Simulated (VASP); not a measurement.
# Mg3Zn5S8 (P1) in VASP: a series of runs, part 2 of 2

VASP 6.6.1. Earlier steps stand in the parts before.

## 4. Relaxation of volume and atoms at fixed shape, PBEsol

INCAR reads:

```
SYSTEM = Mg3Zn5S8
ALGO     = Normal         ! electronic algorithm
EDIFF    = 1E-6           ! SCF threshold, eV
EDIFFG   = -0.03          ! ionic threshold
ENCUT    = 600            ! plane-wave cutoff, eV
GGA      = PS             ! functional
IBRION   = 2              ! ionic algorithm
ISIF     = 8              ! what is computed and relaxed
ISMEAR   = -1             ! smearing method
ISYM     = 0            
LASPH    = .TRUE.         ! aspherical terms in the spheres
LCHARG   = .FALSE.        ! write CHGCAR
LREAL    = Auto         
LUSENCCL = .FALSE.      
LWAVE    = .FALSE.        ! write WAVECAR
NELM     = 100            ! most SCF steps
NSW      = 100            ! ionic steps
PREC     = Accurate       ! precision mode
SIGMA    = 0.05           ! smearing width, eV
```

KPOINTS reads:

```
Automatic mesh
0
Gamma
  1 1 1
  0.25 0.25 0.25
```

POSCAR reads:

```
Mg3Zn5S8
1.0
   10.9369370000      0.0000000000      0.0000000000
    0.0000000000     10.9369370000      0.0000000000
    0.0000000000      0.0000000000     10.9369370000
Zn Mg S
20 12 32
Direct
    0.0006880000      0.0030640000      0.0010410000
    0.9990220000      0.5005100000      0.0016210000
    0.9994250000      0.4977490000      0.5025160000
    0.5030160000      0.5015210000      0.0000200000
    0.5017270000      0.4998460000      0.4975450000
    0.2500680000      0.2471750000      0.0009620000
    0.2467890000      0.2511850000      0.5000150000
    0.7501870000      0.2481950000      0.9957500000
    0.7492450000      0.2497070000      0.4994150000
    0.7499940000      0.7484070000      0.9993680000
    0.2504190000      0.5021480000      0.2516210000
    0.2491000000      0.5006530000      0.7470260000
    0.7482720000      0.9996780000      0.2506290000
    0.7485860000      0.9982150000      0.7474050000
    0.7527040000      0.5021760000      0.2499200000
    0.7498050000      0.5014490000      0.7498910000
    0.9988170000      0.2494410000      0.2496260000
    0.9989380000      0.2482930000      0.7460450000
    0.5030760000      0.2510100000      0.2484210000
    0.4996430000      0.2513820000      0.7507010000
    0.9996700000      0.9984960000      0.4982260000
    0.5033630000      0.0021870000      0.0031560000
    0.4991290000      0.0017390000      0.4982380000
    0.2494420000      0.7492220000      0.0001760000
    0.2491940000      0.7505790000      0.4994270000
    0.7484950000      0.7506670000      0.4995390000
    0.2463820000      0.0023000000      0.2495360000
    0.2519250000      0.9979870000      0.7499550000
    0.0020980000      0.7497070000      0.2512600000
    0.0015270000      0.7500660000      0.7489020000
    0.5016920000      0.7494320000      0.2506930000
    0.4997740000      0.7511520000      0.7515280000
    0.1250990000      0.1223170000      0.1223760000
    0.1243540000      0.1247620000      0.6288870000
    0.1234540000      0.6212920000      0.1248840000
    0.1261940000      0.6269830000      0.6259740000
    0.6246080000      0.1268040000      0.1235830000
    0.6259180000      0.1220510000      0.6229700000
    0.6246100000      0.6253560000      0.1237240000
    0.6236060000      0.6227150000      0.6230500000
    0.3728230000      0.3743860000      0.1257690000
    0.3742530000      0.3768540000      0.6245000000
    0.3771130000      0.8776040000      0.1251740000
    0.3753590000      0.8767830000      0.6269360000
    0.8736650000      0.3715030000      0.1231300000
    0.8753780000      0.3770110000      0.6231330000
    0.8725180000      0.8728270000      0.1272290000
    0.8736350000      0.8800600000      0.6273190000
    0.3793610000      0.1268690000      0.3736400000
    0.3738870000      0.1225120000      0.8733620000
    0.3750630000      0.6214020000      0.3769340000
    0.3759820000      0.6255960000      0.8714750000
    0.8741710000      0.1249830000      0.3742250000
    0.8762310000      0.1246420000      0.8744600000
    0.8738170000      0.6217190000      0.3734310000
    0.8701300000      0.6262910000      0.8731830000
    0.1228970000      0.3741470000      0.3764740000
    0.1275520000      0.3754060000      0.8738720000
    0.1196990000      0.8734980000      0.3755850000
    0.1227860000      0.8774520000      0.8744660000
    0.6259500000      0.3731890000      0.3763510000
    0.6239290000      0.3771000000      0.8713990000
    0.6278360000      0.8760640000      0.3763070000
    0.6273330000      0.8765440000      0.8753990000
```

On the command line:

```sh
$ cat potpaw_PBE.64/Zn/POTCAR potpaw_PBE.64/Mg/POTCAR potpaw_PBE.64/S/POTCAR > POTCAR
$ mpirun -np 1 vasp_std > vasp.out
```

Run time: 43 min. Hardware: 1 × NVIDIA H100 80GB with 1 thread of AMD EPYC 7R13 (Zen 3), shared host; peak memory 2.6 GiB.

Results (log left out):

```yaml
Free_energy: -258.1497 eV
Relaxed_volume: 20.43 Å³/atom
Relaxed_cell: a = 10.934 Å, b = 10.934 Å, c = 10.934 Å, α = 90.00°, β = 90.00°, γ = 90.00°
Space_group_after_relaxing_to_0.1_Å: P1 (No. 1)
Energy_gained_by_relaxing: 20.4 meV/atom
Ionic_steps: 12
Pressure_after_relaxing: 0.0 GPa
Largest_force_after_relaxing: 0.027 eV/Å
Band_gap_on_the_k_mesh: 3.28 eV
```

Forces in eV/Å, atoms in the order of the input:
```
Zn   0.003 -0.001 -0.011
Zn   0.003  0.007  0.003
Zn   0.000  0.004 -0.003
Zn   0.001 -0.003 -0.001
Zn  -0.008  0.010  0.002
Zn  -0.002  0.004 -0.003
Zn   0.005 -0.003 -0.005
Zn   0.004  0.000  0.014
Zn  -0.003 -0.003  0.005
Zn   0.002  0.011 -0.003
Zn   0.007 -0.002  0.000
Zn  -0.004  0.000 -0.004
Zn   0.005  0.002 -0.003
Zn   0.006 -0.005  0.001
Zn  -0.004  0.008  0.007
Zn  -0.001 -0.005  0.006
Zn   0.000  0.000  0.003
Zn   0.000 -0.006 -0.004
Zn  -0.016 -0.011  0.019
Zn   0.010 -0.007  0.004
Mg   0.003 -0.006 -0.003
Mg  -0.001 -0.007 -0.007
Mg   0.007  0.001  0.013
Mg  -0.001  0.003 -0.008
Mg  -0.003 -0.007  0.005
Mg  -0.004  0.006 -0.004
Mg   0.000 -0.005 -0.008
Mg   0.001  0.004 -0.006
Mg  -0.006  0.015  0.003
Mg   0.004  0.004 -0.002
Mg   0.000  0.004 -0.009
Mg  -0.006 -0.007 -0.005
S    0.003 -0.004  0.000
S   -0.003  0.006 -0.006
S    0.002  0.001 -0.004
S   -0.005  0.000 -0.003
S   -0.019 -0.002  0.006
S    0.003 -0.004  0.009
S    0.004  0.003 -0.001
S    0.009 -0.003 -0.001
S    0.004 -0.005  0.002
S    0.008 -0.004  0.002
S   -0.004  0.000 -0.009
S   -0.012 -0.007  0.004
S    0.002  0.007  0.009
S    0.006  0.001 -0.002
S   -0.003  0.013 -0.002
S   -0.005  0.004 -0.006
S    0.002 -0.014  0.001
S   -0.005  0.004 -0.001
S   -0.001  0.004 -0.002
S    0.000  0.001  0.003
S   -0.003  0.003 -0.001
S    0.005  0.008  0.006
S   -0.005 -0.003  0.001
S    0.002 -0.006  0.005
S    0.005  0.000  0.003
S   -0.011  0.001  0.009
S    0.006 -0.001  0.005
S    0.010  0.001 -0.004
S   -0.005 -0.002 -0.004
S    0.000 -0.002  0.007
S    0.009  0.000 -0.007
S   -0.003 -0.006 -0.013
```

Stress tensor (GPa, compression positive):
```
-0.02 -0.01  0.00
-0.01  0.14  0.00
 0.00  0.00 -0.04
```

Step by step:
```csv
step,energy change (eV),largest force (eV/Å),pressure (GPa),volume (Å³)
1,0.0000,1.1538,0.16,1308.24
2,-0.6732,0.5720,-0.19,1312.13
3,-0.8755,0.6345,-0.40,1315.84
4,-1.1004,0.3824,0.12,1305.58
5,-1.1838,0.3618,0.76,1294.21
6,-1.2742,0.2170,-0.30,1313.34
7,-1.2751,0.2293,-0.20,1311.54
8,-1.2991,0.0692,-0.02,1308.01
9,-1.3001,0.0760,0.04,1307.08
10,-1.3034,0.0339,-0.01,1307.95
11,-1.3040,0.0320,-0.03,1308.42
12,-1.3050,0.0270,0.03,1307.29
```

Final structure:
```xyz
64
Lattice="10.9343 0.0000 0.0000 0.0000 10.9343 0.0000 0.0000 0.0000 10.9343" Properties=species:S:1:pos:R:3 pbc="T T T"
Zn   10.8728    0.0643   10.9336
Zn   10.9134    5.4030   10.9255
Zn   10.9292    5.3863    5.4697
Zn    5.4857    5.4087   10.9281
Zn    5.4726    5.3847    5.4592
Zn    2.7137    2.7892   10.9287
Zn    2.7282    2.8060    5.4618
Zn    8.2152    2.7603   10.9181
Zn    8.2025    2.7739    5.4650
Zn    8.2188    8.1749   10.9325
Zn    2.7289    5.3835    2.7290
Zn    2.7313    5.3913    8.1988
Zn    8.2142    0.0668    2.6940
Zn    8.2138    0.0628    8.2332
Zn    8.2076    5.4044    2.7056
Zn    8.1976    5.4089    8.2138
Zn   10.9078    2.7748    2.7051
Zn   10.9159    2.7741    8.2120
Zn    5.4900    2.7995    2.7218
Zn    5.4805    2.7910    8.2006
Mg   10.8937    0.0802    5.4633
Mg    5.5219    0.0642    0.0068
Mg    5.5018    0.0850    5.4594
Mg    2.7166    8.1402    0.0049
Mg    2.7334    8.1262    5.4649
Mg    8.2047    8.1589    5.4626
Mg    2.7069    0.0804    2.7130
Mg    2.7151    0.0745    8.2251
Mg   10.8959    8.1520    2.6938
Mg   10.8946    8.1644    8.2389
Mg    5.5065    8.1422    2.7141
Mg    5.5072    8.1455    8.2188
S     1.2906    1.4608    1.2978
S     1.3580    1.5110    6.8256
S     1.3535    6.6811    1.3659
S     1.3415    6.7010    6.8548
S     6.8922    1.4779    1.4083
S     6.8965    1.4611    6.9001
S     6.8981    6.7458    1.3012
S     6.8375    6.6890    6.8214
S     4.1072    4.0923    1.3552
S     4.1061    4.0905    6.8323
S     4.1096    9.5751    1.3603
S     4.1135    9.5769    6.8410
S     9.5594    4.0879    1.3438
S     9.5590    4.0890    6.8436
S     9.5127    9.6244    1.3152
S     9.5144    9.6231    6.8838
S     4.1006    1.5188    4.0892
S     4.1187    1.5057    9.5826
S     4.1161    6.6867    4.0823
S     4.1003    6.6971    9.5639
S     9.5119    1.4637    4.0356
S     9.5636    1.4188    9.5618
S     9.5663    6.6913    4.0963
S     9.5106    6.7391    9.6227
S     1.3465    4.0790    4.0838
S     1.3483    4.0968    9.5615
S     1.3409    9.5670    4.0963
S     1.3018    9.6240    9.6350
S     6.8486    4.0989    4.0935
S     6.8447    4.0851    9.5724
S     6.8966    9.6276    4.0380
S     6.9370    9.5737    9.5730
```

Levels at points of the mesh, in eV from the valence-band top:
```
           k point  band 225  band 226  band 227  band 228  band 229  band 230  band 231  band 232
(0.25, 0.25, 0.25)     -0.29     -0.28     -0.01      0.00      3.29      3.75      3.78      3.82
```

Caveat: the PAW data sets were made with another functional, which shifts forces and pressure a little; a shifted mesh leaves out Γ, where band edges can lie. A k mesh can miss the band edges.

## 5. The runs side by side

```tsv
task	level	cell	cutoff (eV)	gap on the mesh (eV)	pressure (GPa)	largest force (eV/Å)
single point	PBEsol	a = 10.931 Å, 64 atoms, atomic positions A	520	3.28	0.1	0.03
single point	r2SCAN	a = 10.931 Å, 64 atoms, atomic positions A	520	3.95	0.9	0.16
relaxation of volume and atoms at fixed shape	PBEsol	relaxed from a = 10.937 Å, 64 atoms, atomic positions B	600	3.28	0.0	0.03
```

Alike in all rows: potentials or basis VASP PAW PBE potentials, release 64 (Zn, Mg, S); no spin polarisation; k mesh 1 × 1 × 1, shifted; smearing fermi-dirac 0.05 eV.

Caveats: the PAW data sets were made with another functional, which shifts forces and pressure a little; a shifted mesh leaves out Γ, where band edges can lie.

Absolute energies hang on the potentials; compare differences alone.
